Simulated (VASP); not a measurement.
A run of VASP 6.6.1 is set up as follows.

File INCAR:

```
PREC     = Accurate       # precision mode
ENCUT    = 420            # plane-wave cutoff, eV
EDIFF    = 1E-6           # SCF threshold, eV
ISMEAR   = -1             # smearing method
SIGMA    = 0.052          # smearing width, eV
LREAL    = False          # projectors in reciprocal space
LASPH    = True           # aspherical terms in the spheres
NELM     = 120            # most SCF steps
ALGO     = Normal         # electronic algorithm
ISIF     = 2              # what is computed and relaxed
LWAVE    = False          # write WAVECAR
LCHARG   = True           # write CHGCAR
GGA      = PS             # functional
LELF     = True           # ELF
LVHAR    = True         
NBANDS   = 21             # bands
GGA_COMPAT= False
```

KPOINTS

```
regular mesh
0
Gamma
  4 4 4
```

POSCAR

```
BiB2P
1.0
    1.7723194775      1.0232491274      5.8445653395
   -1.7723194775      1.0232491274      5.8445653395
    0.0000000000     -2.0464982548      5.8445653395
P Bi B
1 1 2
Direct
   -0.0200350706      0.0005486901      0.0198024006
    0.5042568611      0.4976480075      0.4984491339
    0.5950880208      0.6765439896      0.6353669455
    0.1421927320      0.0635979855      0.1169222458
```

Potentials or basis: VASP PAW PBE potentials, release 64 (P, Bi_d, B).

Launch:

```bash
$ cat potpaw_PBE.64/P/POTCAR potpaw_PBE.64/Bi_d/POTCAR potpaw_PBE.64/B/POTCAR > POTCAR
$ mpirun -np 1 vasp_std > vasp.out
```

(1) Predict the pressure.

(2) What does it give for the largest force?

(3) Predict the band gap on the k mesh.

Answers

(1) -1.6 GPa.

(2) 1.536 eV/Å.

(3) zero (bands 13 and 14 overlap by 0.58 eV).

Caveat: the k points lie up to 0.52 Å⁻¹ apart, too coarse for converged energies and pressures of a metal; the atoms stand as in a frame of molecular dynamics; the PAW data sets were made with another functional, which shifts forces and pressure a little; spin-orbit coupling is left out, which moves the levels of the heavy elements.

Timing: the PBEsol single point behind this (4 atoms in its input) took 91 s of wall time on one MPI rank of Intel Xeon (Emerald Rapids). The host was shared with other jobs, which can slow a run.
